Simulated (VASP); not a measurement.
# Mg5O (P4/mmm) in VASP: relaxation of cell and atoms with PBE

Aim: the relaxation of cell and atoms of Mg5O with PBE.

All numbers are computed with VASP 6.6.1; they aren't measurements. Logs are shortened: lines on timing, memory, paths and dates and some standing lists are left out, and cuts for length are marked.

**1. The cell of the first run**

The structure is tetragonal, space group P4/mmm (No. 123). The conventional cell has a = 3.780 Å, b = 3.780 Å, c = 6.649 Å, α = 90.00°, β = 90.00°, γ = 90.00°. Within 2.5 Å of Mg (site symmetry mmm) lie 2 Mg at 1.89 Å and 2 O at 1.89 Å. Within 2.5 Å of Mg (site symmetry 4/mmm) lie 6 Mg at 1.89 to 2.14 Å. Within 2.9 Å of Mg (site symmetry 4mm) lie 6 Mg at 2.14 to 2.86 Å. Within 2.5 Å of O (site symmetry 4/mmm) lie 4 Mg at 1.89 Å.

The cell was generated, and may not be a known phase.

**2. Relaxation of cell and atoms, PBE**

File INCAR:

```
ALGO = Normal
EDIFF = 1E-7
EDIFFG = -0.08
ENCUT = 600
GGA = PE
GGA_COMPAT = False
IBRION = 2
ISIF = 3
ISMEAR = 0
LASPH = True
LCHARG = False
LREAL = False
LWAVE = False
NELM = 120
NELMIN = 4
NSW = 36
PREC = Accurate
SIGMA = 0.2
```

File KPOINTS:

```
k-points
0
Gamma
  4 4 3
```

File POSCAR:

```
Mg5O
1.0
    3.7796902000      0.0000000000      0.0000000000
    0.0000000000      3.7796902000      0.0000000000
    0.0000000000      0.0000000000      6.6485381700
Mg O
5 1
Direct
    0.5000000000      0.0000000000      0.0000000000
    0.0000000000      0.5000000000      0.0000000000
    0.5000000000      0.5000000000      0.0000000000
    0.5000000000      0.5000000000      0.6774320700
    0.5000000000      0.5000000000      0.3225679300
    0.0000000000      0.0000000000      0.0000000000
```

Potentials or basis: VASP PAW PBE potentials, release 64 (Mg, O).

Launch:

```bash
cat potpaw_PBE.64/Mg/POTCAR potpaw_PBE.64/O/POTCAR > POTCAR
mpirun -np 1 vasp_std > vasp.out
```

OUTCAR:

```text
EDIFF = 1E-7
   EDIFFG = -0.08
   ENCUT = 600
   GGA = PE
   IBRION = 2
   ISIF = 3
   ISMEAR = 0
   LASPH = True
   LREAL = False
   NELM = 120
   NELMIN = 4
   NSW = 36
   PREC = Accurate

 ion  position               nearest neighbor table
   1  0.500  0.000  0.000-   3 1.89   6 1.89   3 1.89   6 1.89   2 2.67   2 2.67   2 2.67   2 2.67
                             5 2.86   5 2.86   4 2.86   4 2.86
   2  0.000  0.500  0.000-   3 1.89   6 1.89   6 1.89   3 1.89   1 2.67   1 2.67   1 2.67   1 2.67
                             4 2.86   4 2.86   5 2.86   5 2.86
   3  0.500  0.500  0.000-   1 1.89   2 1.89   1 1.89   2 1.89   4 2.14   5 2.14   6 2.67   6 2.67
                             6 2.67   6 2.67
   4  0.500  0.500  0.677-   3 2.14   5 2.36   1 2.86   2 2.86   1 2.86   2 2.86
   5  0.500  0.500  0.323-   3 2.14   4 2.36   1 2.86   2 2.86   1 2.86   2 2.86
   6  0.000  0.000  0.000-   1 1.89   2 1.89   2 1.89   1 1.89   3 2.67   3 2.67   3 2.67   3 2.67

  LATTYP: Found a simple tetragonal cell.
 ALAT       =     3.7796902000
 C/A-ratio  =     1.7590166967

  Lattice vectors:

 A1 = (   3.7796902000,   0.0000000000,   0.0000000000)
 A2 = (   0.0000000000,   3.7796902000,   0.0000000000)
 A3 = (   0.0000000000,   0.0000000000,   6.6485381700)

Analysis of symmetry for initial positions (statically):
=====================================================================
 Subroutine PRICEL returns:
 Original cell was already a primitive cell.

 Routine SETGRP: Setting up the symmetry group for a
 simple tetragonal supercell.

 Subroutine GETGRP returns: Found 16 space group operations
 (whereof 16 operations were pure point group operations)
 out of a pool of 16 trial point group operations.

The static configuration has the point symmetry D_4h.

Analysis of symmetry for dynamics (positions and initial velocities):
=====================================================================
 Subroutine PRICEL returns:
 Original cell was already a primitive cell.

 Routine SETGRP: Setting up the symmetry group for a
 simple tetragonal supercell.

 Subroutine GETGRP returns: Found 16 space group operations
 (whereof 16 operations were pure point group operations)
 out of a pool of 16 trial point group operations.

The dynamic configuration has the point symmetry D_4h.

 Subroutine INISYM returns: Found 16 space group operations
 (whereof 16 operations are pure point group operations),
 and found     1 'primitive' translations

----------------------------------------------------------------------------------------

                                     Primitive cell

  volume of cell :      94.9814

  direct lattice vectors                    reciprocal lattice vectors
[... 80 lines left out ...]
   ENCUT  =  600.0 eV  44.10 Ry    6.64 a.u.   7.55  7.55 13.28*2*pi/ulx,y,z
   NELM   =    120;   NELMIN=  4; NELMDL= -5     # of ELM steps
   EDIFF  = 0.1E-06   stopping-criterion for ELM
   LREAL  =      F    real-space projection
   EDIFFG = -.8E-01   stopping-criterion for IOM
   NSW    =     36    number of steps for IOM
   IBRION =      2    ionic relax: 0-MD 1-quasi-New 2-CG
   NFREE  =      1    steps in history (QN), initial steepest desc. (CG)
   ISIF   =      3    stress and relaxation
   ISYM   =      2    0-nonsym 1-usesym 2-fastsym
   POTIM  = 0.5000    time-step for ionic-motion
   TEBEG  =    0.0;   TEEND  =   0.0 temperature during run
   PSTRESS=    0.0 pullay stress
   NELECT =      16.0000    total number of electrons
   NUPDOWN=      -1.0000    fix difference up-down
   EMIN   =  10.00;   EMAX   =-10.00  energy-range for DOS
   EFERMI =   0.00;   METHOD = LEGACY
   ISMEAR =     0;   SIGMA  =   0.20  broadening in eV -4-tet -1-fermi 0-gaus
   EFERMI_NEDOS =   21; number of points for ismear=-14 and -15
   IALGO  =     38    algorithm
   IMIX   =      4    mixing-type and parameters
     AMIX     =   0.40;   BMIX     =  1.00
     AMIX_MAG =   1.60;   BMIX_MAG =  1.00
  volume/ion in A,a.u.               =      15.83       106.83
  Fermi-wavevector in a.u.,A,eV,Ry     =   0.904139  1.708575 11.122323  0.817468
  Thomas-Fermi vector in A             =   2.027550
   LORBIT       =      0    0 simple, 1 ext, 2 COOP (PROOUT), +10 PAW based schemes
   GGA     = PE    functional components
   LHFCALC =     F    Hartree Fock is set to
   AEXX    =    0.0000 exact exchange contribution
   IVDW    =     0    specifies the selected vdW correction
   LEPSILON=     F    determine dielectric tensor
   LRPA    =     F    only Hartree local field effects (RPA)
 conjugate gradient relaxation of ions
 non-spin polarized calculation
 Gauss-broadening in eV      SIGMA  =   0.20
  energy-cutoff  :      600.00
  volume of cell :       94.98
 maximum number of plane-waves:      3191
   NGX = 15   NGY = 15   NGZ = 27

--------------------------------------- Ionic step        1  -------------------------------------------

 number of electron      16.0000001 magnetization

 Free energy of the ion-electron system (eV)
  ---------------------------------------------------
  ext. energy  EPLUGINS =         0.00000000
  ---------------------------------------------------
  free energy    TOTEN  =         3.44615399 eV

  energy without entropy =        3.52781960  energy(sigma->0) =        3.48698680

------------------------ aborting loop because EDIFF is reached ----------------------------------------

  FORCE on cell =-STRESS in cart. coord.  units (eV):
  Direction    XX          YY          ZZ          XY          YZ          ZX
  --------------------------------------------------------------------------------------
  -------------------------------------------------------------------------------------
  Total       40.3899921     40.3899921     34.5992624      0.0000000     -0.0000000      0.0000000
  in kB      681.3115862    681.3115862    583.6316663      0.0000000     -0.0000000      0.0000000
  external PRESSURE =     648.7516129 kB  Pullay stress =       0.0000000 kB
[... 227 lines left out ...]
--------------------------------------- Ionic step        7  -------------------------------------------

 number of electron      15.9999988 magnetization

 Free energy of the ion-electron system (eV)
  ---------------------------------------------------
  ext. energy  EPLUGINS =         0.00000000
  ---------------------------------------------------
  free energy    TOTEN  =        -9.46080706 eV

  energy without entropy =       -9.40393567  energy(sigma->0) =       -9.43237136

 E-fermi :   0.0970     XC(G=0):  -6.4599

 val. band max:        0.0510686504   @ k =   0.5000   0.5000   0.3333
 cond. band min:       0.1707364395   @ k =   0.2500   0.2500   0.0000
 fundamental gap:      0.1196677891
 Fermi energy:         0.0970336587

 k-point     1 :       0.0000    0.0000    0.0000
  band No.  band energies     occupation
      1     -16.3971      2.00000
      2      -4.9838      2.00000
      3      -2.8625      2.00000
      4      -2.8625      2.00000
      5      -2.7949      2.00000
      6      -2.2781      2.00000
      7      -0.9805      2.00000
      8       1.2418      0.00000
      9       1.2418      0.00000
     10       1.3322      0.00000
     11       3.5839      0.00000
     12       3.5839      0.00000
[... 196 lines left out ...]
  FREE ENERGIE OF THE ION-ELECTRON SYSTEM (eV)
  ---------------------------------------------------
  free  energy   TOTEN  =        -9.4608070583 eV

  energy  without entropy=       -9.4039356698  energy(sigma->0) =       -9.43237136

 reached required accuracy - stopping structural energy minimisation
```

OSZICAR:

```text
N       E                     dE             d eps       ncg     rms          rms(c)
DAV:   1     0.733575910966E+02    0.73358E+02   -0.60112E+03   288   0.118E+03
DAV:   2     0.731370408377E+01   -0.66044E+02   -0.60535E+02   412   0.167E+02
DAV:   3    -0.203309018574E+00   -0.75170E+01   -0.72183E+01   340   0.582E+01
[... 94 lines left out ...]
DAV:   8    -0.946080764645E+01   -0.62909E-05   -0.76491E-05   296   0.535E-02    0.116E-02
DAV:   9    -0.946080676565E+01    0.88080E-06   -0.59564E-06   312   0.166E-02    0.464E-03
DAV:  10    -0.946080694281E+01   -0.17716E-06   -0.22220E-06   328   0.949E-03    0.534E-04
DAV:  11    -0.946080705694E+01   -0.11413E-06   -0.42627E-07   280   0.321E-03    0.356E-04
DAV:  12    -0.946080705834E+01   -0.14038E-08   -0.18899E-08   176   0.907E-04
   7 F= -.94608071E+01 E0= -.94323714E+01  d E =-.189663E-01
```

CONTCAR:

```text
Mg5O
   1.00000000000000
     4.9437660540410340    0.0000000000000000    0.0000000000000000
     0.0000000000000000    4.9437660540410340   -0.0000000000000000
    -0.0000000000000000    0.0000000000000000    8.4950859371413685
  Mg              O
     5     1
Direct
     0.5000000000000000    0.0000000000000000    0.0000000000000000
     0.0000000000000000    0.5000000000000000    0.0000000000000000
     0.5000000000000000    0.5000000000000000    0.0000000000000000
     0.5000000000000000    0.5000000000000000    0.6696752746627199
     0.5000000000000000    0.5000000000000000    0.3303247253372802
     0.0000000000000000    0.0000000000000000    0.0000000000000000

  0.00000000E+00  0.00000000E+00  0.00000000E+00
  0.00000000E+00  0.00000000E+00  0.00000000E+00
  0.00000000E+00  0.00000000E+00  0.00000000E+00
  0.00000000E+00  0.00000000E+00  0.00000000E+00
  0.00000000E+00  0.00000000E+00  0.00000000E+00
  0.00000000E+00  0.00000000E+00  0.00000000E+00
```

It took 2.2 min on 1 thread of Intel Xeon (Emerald Rapids), shared host; peak memory 0.22 GiB.

Results:

* Free energy: -9.4608 eV
* Relaxed volume: 34.60 Å³/atom
* Relaxed cell: a = 4.944 Å, b = 4.944 Å, c = 8.495 Å, α = 90.00°, β = 90.00°, γ = 90.00°
* Space group after relaxing (to 0.1 Å): P4/mmm (No. 123)
* Energy gained by relaxing: 2151.2 meV/atom
* Ionic steps: 7
* Pressure after relaxing: -0.1 GPa
* Largest force after relaxing: 0.071 eV/Å
* Band gap on the k mesh: zero (bands 8 and 9 overlap by 1.32 eV)

Forces in eV/Å, atoms in the order of the input:
```
Mg   0.000  0.000  0.000
Mg   0.000  0.000  0.000
Mg   0.000  0.000  0.000
Mg   0.000  0.000  0.071
Mg   0.000  0.000 -0.071
O    0.000  0.000  0.000
```

Step by step:
| step | energy change (eV) | largest force (eV/Å) | pressure (GPa) | volume (Å³) |
| --- | --- | --- | --- | --- |
| 1 | 0.0000 | 3.7462 | 64.88 | 94.98 |
| 2 | -12.5974 | 1.8416 | -0.56 | 213.06 |
| 3 | -12.6182 | 1.7232 | 1.80 | 194.12 |
| 4 | -12.6424 | 1.7931 | 0.56 | 203.27 |
| 5 | -12.8540 | 0.6934 | -0.24 | 208.61 |
| 6 | -12.8880 | 0.2024 | -0.63 | 212.10 |
| 7 | -12.9070 | 0.0715 | -0.13 | 207.63 |

Final structure:
```
Mg O
1.0
     4.94377    0.00000    0.00000
     0.00000    4.94377    0.00000
     0.00000    0.00000    8.49509
Mg O
5 1
Direct
  0.50000 0.00000 0.00000
  0.00000 0.50000 0.00000
  0.50000 0.50000 0.00000
  0.50000 0.50000 0.66968
  0.50000 0.50000 0.33032
  0.00000 0.00000 0.00000
```

Caveat: the k points lie up to 0.32 Å⁻¹ apart in the final cell, too coarse for converged energies and pressures of a metal; the volume moved by over 15 % at a fixed basis, so the end points are rough; the relaxation stopped at a loose force limit of 0.08 eV/Å, so its end isn't a converged minimum.

The gap in the log of VASP goes by the Fermi energy; the results here count the filled bands.